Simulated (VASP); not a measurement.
HfC3:

```
CELL_PARAMETERS angstrom
3.76571 0.00000 0.00000
0.00000 3.76571 0.00000
0.00000 0.00000 3.76571
ATOMIC_POSITIONS crystal
Hf 0.00000 0.00000 0.00000
C 0.50000 0.00000 0.00000
C 0.00000 0.50000 0.00000
C 0.00000 0.00000 0.50000
```

| Item | Value |
| --- | --- |
| Program | VASP 6.6.1 |
| Task | relaxation of cell and atoms |
| Functional | PBE |
| Potentials or basis | VASP PAW PBE potentials, release 64 (Hf_pv, C) |
| Cutoff | 600 eV |
| k mesh | 4 × 4 × 4 |
| Occupations | gaussian, width 0.1 eV |
| Spin | no spin polarisation |

At the start: pressure 64.1 GPa; volume 13.35 Å³/atom.

**Question.** How do energy, volume and symmetry change on relaxing?

**Answer.** Over 4 steps the energy falls by 1156.9 meV/atom and the volume is 20.75 Å³/atom (+55.4 %); space group Pm-3m (No. 221, to 0.1 Å) before and after.

Step by step:
```csv
step,energy change (eV),largest force (eV/Å),pressure (GPa),volume (Å³)
1,0.0000,0.0000,64.12,53.40
2,-3.5141,0.0000,-12.93,106.25
3,-4.6268,0.0000,-0.49,83.69
4,-4.6275,0.0000,0.17,82.99
```

Final structure:
```yaml
crystal:
  lattice:
    - [4.36190, 0.00000, 0.00000]
    - [0.00000, 4.36190, 0.00000]
    - [0.00000, 0.00000, 4.36190]
  atoms:
    - { symbol: Hf, position: [0.00000, 0.00000, 0.00000] }
    - { symbol: C, position: [0.50000, 0.00000, 0.00000] }
    - { symbol: C, position: [0.00000, 0.50000, 0.00000] }
    - { symbol: C, position: [0.00000, 0.00000, 0.50000] }
```

Caveat: the k points lie up to 0.36 Å⁻¹ apart in the final cell, too coarse for converged energies and pressures of a metal; the volume moved by over 15 % at a fixed basis, so the end points are rough.

The PBE cell relaxation behind this (4 atoms in its input) needed 56 s of wall time on one MPI rank of Intel Xeon (Emerald Rapids). The command was `mpirun -np 1 vasp_std > vasp.out`. The host was shared with other jobs, which can slow a run.
